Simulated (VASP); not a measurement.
Here is a VASP 6.6.1 calculation.

INCAR

```
SYSTEM = Cr
  ALGO = Normal
  EDIFF = 1E-6
  ENCUT = 520
  GGA = PE
  ISIF = 2
  ISMEAR = -1
  LASPH = .True.
  LCHARG = .True.
  LELF = .True.
  LREAL = .False.
  LVHAR = .True.
  LWAVE = .False.
  NBANDS = 19
  NELM = 60
  PREC = Accurate
  SIGMA = 0.1
```

Contents of KPOINTS:

```
k-points
0
Gamma
  17 17 9
  0 0 0
```

The input POSCAR:

```
Cr
1.0
    2.4895338786      0.0000000000      0.0000000000
   -1.2447669393      2.1559995824      0.0000000000
    0.0000000000      0.0000000000      4.4445182271
Cr
2
Direct
    0.3333333333      0.6666666667      0.2500000000
    0.6666666667      0.3333333333      0.7500000000
```

Potentials or basis: VASP PAW PBE potentials, release 64 (Cr_pv).

The run is started by

```bash
$ cat potpaw_PBE.64/Cr_pv/POTCAR > POTCAR
$ mpirun -np 1 vasp_std > vasp.out
```

(1) What does it give for the pressure?

(2) Estimate the band gap on the k mesh.

## Answers

(1) -0.4 GPa.

(2) zero (band 12 reaches 11.22 eV, above the bottom of band 13 at 10.07 eV).

Caveat: the run has no spin polarisation.

Timing: the PBE single point behind this (2 atoms in its input) took 42 s (wall time) on one MPI rank of Intel Xeon Platinum 8559C (Emerald Rapids). The host was shared with other jobs.
